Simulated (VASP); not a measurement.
# Mg8HO8 (a cell with a defect) in VASP: molecular dynamics with PBE

Aim: the molecular dynamics of Mg8HO8 (a cell with a defect) with PBE.

Program: VASP 6.6.1. These are calculated values, not measurements. Logs are shortened: lines on timing, memory, paths and dates and some standing lists are left out, and cuts for length are marked.

### 1 The cell of the first run

The cell holds a defect, 17 atoms: a = 5.518 Å, b = 5.518 Å, c = 5.518 Å, α = 60.00°, β = 60.00°, γ = 60.00°.

### 2 Molecular dynamics, PBE, collinear spin

Input file INCAR:

```
SYSTEM = Mg8HO8
PREC     = Accurate       ! precision mode
ENCUT    = 520            ! plane-wave cutoff, eV
EDIFF    = 1E-5           ! SCF threshold, eV
ISMEAR   = -1             ! smearing method
SIGMA    = 0.02           ! smearing width, eV
LREAL    = Auto         
LASPH    = .True.         ! aspherical terms in the spheres
NELM     = 150            ! most SCF steps
ALGO     = Normal         ! electronic algorithm
ISIF     = 2              ! what is computed and relaxed
LWAVE    = .False.        ! write WAVECAR
LCHARG   = .False.        ! write CHGCAR
ISPIN    = 2              ! spin polarisation
MAGMOM   = 0 0 0 0 0 0 0 0 0 0 0 0.08 0 0.08 0.08 0.08 0.32 ! initial moments
LORBIT   = 11             ! projections on sites
GGA      = PE             ! functional
NBANDS   = 50             ! bands
IBRION   = 0              ! ionic algorithm
NSW      = 40             ! ionic steps
POTIM    = 0.75           ! step
TEBEG    = 1200.0       
TEEND    = 1200.0       
ISYM     = 0            
NELMIN   = 4            
RANDOM_SEED= 674648 0 0   
MDALGO   = 1            
ANDERSEN_PROB= 0.0
```

Input file KPOINTS:

```
Automatic mesh
0
Gamma
  2 2 2
  0 0 0
```

Input file POSCAR:

```
Mg8HO8
1.0
    0.0000000000      3.9020000000      3.9020000000
    3.9020000000      0.0000000000      3.9020000000
    3.9020000000      3.9020000000      0.0000000000
Mg O H
8 8 1
Direct
    0.0006305800      0.0009124900      0.0020878600
    0.0005823400      0.0008660100      0.4995083900
    0.0005500700      0.4984215500      0.0020131700
    0.0028559700      0.4992260600      0.5004397800
    0.4981289100      0.0008361400      0.0020158800
    0.4989509800      0.0031298000      0.5004444100
    0.4989796800      0.4992593400      0.0042794800
    0.4989925300      0.4992651400      0.5004613400
    0.2499454400      0.2502218100      0.2513728900
    0.2499730800      0.2502727600      0.7513754600
    0.2499357700      0.7502177700      0.2514477000
    0.2348880400      0.7553045100      0.7564096900
    0.7499442100      0.2502192400      0.2514311400
    0.7550266000      0.2351615300      0.7564191200
    0.7550073900      0.7552939500      0.2363588700
    0.7549913100      0.7552620300      0.7563181700
    0.6249636900      0.6252459800      0.6264270500
```

Potentials or basis: VASP PAW PBE potentials, release 64 (Mg, O, H).

On the command line:

```bash
$ cat potpaw_PBE.64/Mg/POTCAR potpaw_PBE.64/O/POTCAR potpaw_PBE.64/H/POTCAR > POTCAR
$ mpirun -np 1 vasp_std > vasp.out
```

OUTCAR:

```text
SYSTEM = Mg8HO8
   PREC = Accurate
   ENCUT = 520
   EDIFF = 1E-5
   ISMEAR = -1
   LREAL = Auto
   LASPH = .True.
   NELM = 150
   ISIF = 2
   ISPIN = 2
   LORBIT = 11
   GGA = PE
   IBRION = 0
   NSW = 40
   POTIM = 0.75
   TEBEG = 1200.0
   ISYM = 0
   NELMIN = 4

 ion  position               nearest neighbor table
   1  0.001  0.001  0.002-  15 1.92  14 1.92  12 1.92  13 1.95  11 1.95  10 1.95   2 2.74   5 2.74
                             3 2.74   4 2.76   6 2.76   7 2.76   7 2.76   6 2.76   4 2.76   3 2.77
   2  0.001  0.001  0.500-  16 1.92  14 1.92  12 1.92  11 1.95  13 1.95   9 1.95   1 2.74   5 2.75
                             3 2.75   4 2.76   6 2.76   8 2.76   8 2.76   6 2.76   4 2.76   3 2.77
   3  0.001  0.498  0.002-  15 1.92  12 1.92  16 1.92   9 1.95  10 1.95  13 1.95   1 2.74   2 2.75
                             5 2.75   7 2.76   4 2.76   8 2.76   8 2.76   4 2.76   7 2.76   5 2.77
   4  0.003  0.499  0.500-  17 1.70  10 1.94   9 1.94  11 1.94  14 2.00  16 2.00  15 2.00   6 2.74
                             7 2.74   8 2.74   2 2.76   1 2.76   3 2.76   3 2.76   1 2.76   2 2.76
   5  0.498  0.001  0.002-  15 1.92  14 1.92  16 1.92   9 1.95  10 1.95  11 1.95   1 2.74   2 2.75
                             3 2.75   7 2.76   6 2.76   8 2.76   8 2.76   6 2.76   7 2.76   3 2.77
   6  0.499  0.003  0.500-  17 1.70  10 1.94   9 1.94  13 1.94  12 2.00  16 2.00  15 2.00   4 2.74
                             7 2.74   8 2.74   2 2.76   1 2.76   5 2.76   5 2.76   1 2.76   2 2.76
   7  0.499  0.499  0.004-  17 1.70   9 1.94  13 1.94  11 1.94  14 2.00  12 2.00  16 2.00   4 2.74
                             6 2.74   8 2.74   5 2.76   3 2.76   1 2.76   1 2.76   3 2.76   5 2.76
   8  0.499  0.499  0.500-  17 1.70  10 1.94  11 1.94  13 1.94  12 2.00  14 2.00  15 2.00   6 2.74
                             4 2.74   7 2.74   5 2.76   2 2.76   3 2.76   3 2.76   2 2.76   5 2.76
   9  0.250  0.250  0.251-   4 1.94   7 1.94   6 1.94   2 1.95   5 1.95   3 1.95
  10  0.250  0.250  0.751-   8 1.94   4 1.94   6 1.94   1 1.95   3 1.95   5 1.95
  11  0.250  0.750  0.251-   8 1.94   4 1.94   7 1.94   1 1.95   2 1.95   5 1.95
  12  0.235  0.755  0.756-   2 1.92   3 1.92   1 1.92   6 2.00   7 2.00   8 2.00
  13  0.750  0.250  0.251-   8 1.94   6 1.94   7 1.94   1 1.95   2 1.95   3 1.95
  14  0.755  0.235  0.756-   2 1.92   5 1.92   1 1.92   4 2.00   7 2.00   8 2.00
  15  0.755  0.755  0.236-   3 1.92   5 1.92   1 1.92   6 2.00   4 2.00   8 2.00
  16  0.755  0.755  0.756-   2 1.92   3 1.92   5 1.92   6 2.00   4 2.00   7 2.00
  17  0.625  0.625  0.626-   7 1.70   6 1.70   4 1.70   8 1.70

IMPORTANT INFORMATION: All symmetrisations will be switched off!
NOSYMM: (Re-)initialisation of all symmetry stuff for point group C_1.

----------------------------------------------------------------------------------------

                                     Primitive cell

  volume of cell :     118.8206

  direct lattice vectors                    reciprocal lattice vectors
     0.000000000  3.902000000  3.902000000    -0.128139416  0.128139416  0.128139416
     3.902000000  0.000000000  3.902000000     0.128139416 -0.128139416  0.128139416
     3.902000000  3.902000000  0.000000000     0.128139416  0.128139416 -0.128139416

  length of vectors
     5.518261320  5.518261320  5.518261320     0.221943978  0.221943978  0.221943978

  position of ions in fractional coordinates (direct lattice)
     0.000630580  0.000912490  0.002087860
     0.000582340  0.000866010  0.499508390
     0.000550070  0.498421550  0.002013170
     0.002855970  0.499226060  0.500439780
     0.498128910  0.000836140  0.002015880
     0.498950980  0.003129800  0.500444410
[... 9 lines left out ...]
     0.754991310  0.755262030  0.756318170
     0.624963690  0.625245980  0.626427050

  ion indices of the primitive-cell ions
   primitive index   ion index
                 1           1
                 2           2
                 3           3
                 4           4
                 5           5
                 6           6
[... 9 lines left out ...]
                16          16
                17          17

----------------------------------------------------------------------------------------

 KPOINTS: Automatic mesh

Automatic generation of k-mesh.
 Grid dimensions read from file:
 generate k-points for:    2    2    2

 Generating k-lattice:

  Cartesian coordinates                     Fractional coordinates (reciprocal lattice)
    -0.064069708  0.064069708  0.064069708     0.500000000  0.000000000  0.000000000
     0.064069708 -0.064069708  0.064069708     0.000000000  0.500000000  0.000000000
     0.064069708  0.064069708 -0.064069708     0.000000000  0.000000000  0.500000000

  Length of vectors
     0.110971989  0.110971989  0.110971989

  Shift w.r.t. Gamma in fractional coordinates (k-lattice)
[... 66 lines left out ...]
 molecular dynamics for ions
 spin polarized calculation
  energy-cutoff  :      520.00
  volume of cell :      118.82
 maximum number of plane-waves:      3250
 NGX is ok and might be reduce to    42

--------------------------------------- Ionic step        1  -------------------------------------------

 number of electron      64.9999999 magnetization       0.7503433

 Free energy of the ion-electron system (eV)
  ---------------------------------------------------
  ext. energy  EPLUGINS =         0.00000000
  ---------------------------------------------------
  free energy    TOTEN  =       -87.33796589 eV

  energy without entropy =      -87.33319208  energy(sigma->0) =      -87.33557898

------------------------ aborting loop because EDIFF is reached ----------------------------------------

  FORCE on cell =-STRESS in cart. coord.  units (eV):
  Direction    XX          YY          ZZ          XY          YZ          ZX
  --------------------------------------------------------------------------------------
  -------------------------------------------------------------------------------------
  Total       56.2213801     56.2236289     56.2306270     -0.0091978      0.0018262      0.0023779
  in kB      758.0891723    758.1194959    758.2138581     -0.1240236      0.0246251      0.0320631
  external PRESSURE =     758.1408421 kB  Pullay stress =       0.0000000 kB
[... 160 lines left out ...]
  ENERGY OF THE ELECTRON-ION-THERMOSTAT SYSTEM (eV)
  ---------------------------------------------------
% ion-electron   TOTEN  =       -87.266591  see above
  kinetic energy EKIN   =         2.410406
  kin. lattice  EKIN_LAT=         0.000000  (temperature 1165.48 K)
  nose potential ES     =         0.000000
  nose kinetic   EPS    =         0.000000
  ---------------------------------------------------
  total energy   ETOTAL =       -84.856186 eV

[... ionic steps 4 to 37 ...]

--------------------------------------- Ionic step       38  -------------------------------------------

 number of electron      64.9999999 magnetization       0.7500000

------------------------ aborting loop because EDIFF is reached ----------------------------------------
[... 56 lines left out ...]
--------------------------------------- Ionic step       39  -------------------------------------------

 number of electron      64.9999999 magnetization       0.7500000

 E-fermi :   9.9929     XC(G=0): -12.3048

 val. band max:        9.9852083914   @ k =   0.0000   0.5000   0.5000
 cond. band min:      10.0006007155   @ k =   0.5000   0.0000   0.5000
 fundamental gap:      0.0153923241
 Fermi energy:         9.9929046375

 spin component 1

 k-point     1 :       0.0000    0.0000    0.0000
  band No.  band energies     occupation
      1     -13.5486      1.00000
      2     -11.7758      1.00000
      3     -11.6071      1.00000
      4     -11.5080      1.00000
      5     -11.4052      1.00000
      6     -11.2093      1.00000
[... 744 lines left out ...]
     43      18.2114      0.00000
     44      18.2677      0.00000
 [bands above 44 left out]

------------------------ aborting loop because EDIFF is reached ----------------------------------------

  FORCE on cell =-STRESS in cart. coord.  units (eV):
  Direction    XX          YY          ZZ          XY          YZ          ZX
  --------------------------------------------------------------------------------------
  -------------------------------------------------------------------------------------
  Total       59.4190137     58.6316071     59.4304894     -0.6183616     -0.0546564     -0.4265296
  in kB      801.2060682    790.5886765    801.3608072     -8.3379883     -0.7369871     -5.7513260
  external PRESSURE =     797.7185173 kB  Pullay stress =       0.0000000 kB
[... 48 lines left out ...]
--------------------------------------- Ionic step       40  -------------------------------------------

 number of electron      65.0000001 magnetization       0.7500000

 Free energy of the ion-electron system (eV)
  ---------------------------------------------------
  ext. energy  EPLUGINS =         0.00000000
  ---------------------------------------------------
  free energy    TOTEN  =       -86.02520580 eV

  energy without entropy =      -86.02184541  energy(sigma->0) =      -86.02352560

 E-fermi :  10.0004     XC(G=0): -12.3048

 val. band max:        9.9920599885   @ k =   0.0000   0.5000   0.5000
 cond. band min:      10.0086664436   @ k =   0.5000   0.0000   0.5000
 fundamental gap:      0.0166064550
 Fermi energy:        10.0003633305

 spin component 1

 k-point     1 :       0.0000    0.0000    0.0000
  band No.  band energies     occupation
      1     -13.5489      1.00000
      2     -11.7740      1.00000
      3     -11.6170      1.00000
      4     -11.5088      1.00000
      5     -11.4041      1.00000
      6     -11.2091      1.00000
[... 744 lines left out ...]
     43      18.1934      0.00000
     44      18.2749      0.00000
 [bands above 44 left out]

------------------------ aborting loop because EDIFF is reached ----------------------------------------

  FORCE on cell =-STRESS in cart. coord.  units (eV):
  Direction    XX          YY          ZZ          XY          YZ          ZX
  --------------------------------------------------------------------------------------
  -------------------------------------------------------------------------------------
  Total       59.5627053     58.6142281     59.3524397     -0.6128705     -0.0343975     -0.4097434
  in kB      803.1436060    790.3543384    800.3083842     -8.2639461     -0.4638162     -5.5249807
  external PRESSURE =     797.9354429 kB  Pullay stress =       0.0000000 kB
[... 38 lines left out ...]
  ENERGY OF THE ELECTRON-ION-THERMOSTAT SYSTEM (eV)
  ---------------------------------------------------
% ion-electron   TOTEN  =       -86.025206  see above
  kinetic energy EKIN   =         1.171577
  kin. lattice  EKIN_LAT=         0.000000  (temperature  566.48 K)
  nose potential ES     =         0.000000
  nose kinetic   EPS    =         0.000000
  ---------------------------------------------------
  total energy   ETOTAL =       -84.853629 eV

 total charge

# of ion       s       p       d       tot
------------------------------------------
    1        0.198   0.291   0.156   0.645
    2        0.190   0.269   0.139   0.598
    3        0.193   0.279   0.147   0.620
    4        0.190   0.277   0.149   0.615
    5        0.198   0.286   0.153   0.636
    6        0.189   0.275   0.148   0.612
[... 9 lines left out ...]
   16        1.561   3.708   0.000   5.269
   17        0.616   0.034   0.000   0.650
--------------------------------------------------
tot         14.639  31.935   1.202  47.777

 magnetization (x)

# of ion       s       p       d       tot
------------------------------------------
    1        0.001   0.001   0.001   0.004
    2        0.001   0.001   0.002   0.004
    3        0.000   0.000   0.001   0.002
    4       -0.000   0.002   0.005   0.006
    5        0.001   0.001   0.002   0.004
    6       -0.000   0.002   0.005   0.007
[... 9 lines left out ...]
   16        0.005   0.045   0.000   0.051
   17        0.236   0.003   0.000   0.239
--------------------------------------------------
tot          0.270   0.276   0.023   0.569
```

It took 26 min on 1 thread of Intel Xeon 6975P-C (Granite Rapids), shared host; peak memory 0.47 GiB.

Results:

```
Valence electrons inside the program's atomic spheres : Mg 0.65, 0.60, 0.62, 0.61, 0.64, 0.67 (each value once); O 5.26, 5.27, 5.29, 5.24, 5.25 (each value once); H 0.65
```

Step by step:
```csv
step,potential energy change (eV),largest force (eV/Å),pressure (GPa),volume (Å³),temperature (K)
1,0.0000,0.0311,75.81,118.82,1200
2,0.0183,0.3763,75.91,118.82,1191
3,0.0714,0.7471,76.06,118.82,1165
4,0.1561,1.1189,76.39,118.82,1125
5,0.2680,1.4898,76.78,118.82,1071
6,0.4018,1.8603,77.20,118.82,1006
7,0.5520,2.2288,77.73,118.82,934
8,0.7126,2.5821,78.26,118.82,856
9,0.8784,2.9183,78.81,118.82,776
10,1.0445,3.2341,79.36,118.82,696
11,1.2073,3.5171,79.91,118.82,617
12,1.3638,3.7627,80.43,118.82,542
13,1.5111,3.9613,80.91,118.82,471
14,1.6470,4.1181,81.36,118.82,405
15,1.7690,4.2429,81.75,118.82,346
16,1.8739,4.3088,82.07,118.82,295
17,1.9583,4.3150,82.32,118.82,255
18,2.0188,4.2612,82.50,118.82,226
19,2.0525,4.1503,82.59,118.82,209
20,2.0582,3.9881,82.60,118.82,207
21,2.0370,3.7814,82.53,118.82,217
22,1.9931,3.5382,82.38,118.82,238
23,1.9327,3.2665,82.17,118.82,267
24,1.8629,2.9754,81.93,118.82,300
25,1.7901,2.8778,81.69,118.82,335
26,1.7190,2.8785,81.43,118.82,370
27,1.6520,2.8776,81.18,118.82,402
28,1.5899,2.8750,80.93,118.82,432
29,1.5323,2.8726,80.70,118.82,460
30,1.4791,2.8703,80.49,118.82,486
31,1.4309,2.8685,80.29,118.82,509
32,1.3890,2.8663,80.12,118.82,529
33,1.3547,2.8627,79.98,118.82,546
34,1.3292,2.8567,79.87,118.82,558
35,1.3127,2.8478,79.80,118.82,566
36,1.3044,2.8337,79.76,118.82,570
37,1.3025,2.8104,79.75,118.82,571
38,1.3049,2.7795,79.76,118.82,570
39,1.3091,2.9373,79.77,118.82,568
40,1.3128,3.1472,79.79,118.82,566
```

Caveat: the k points lie up to 0.70 Å⁻¹ apart.
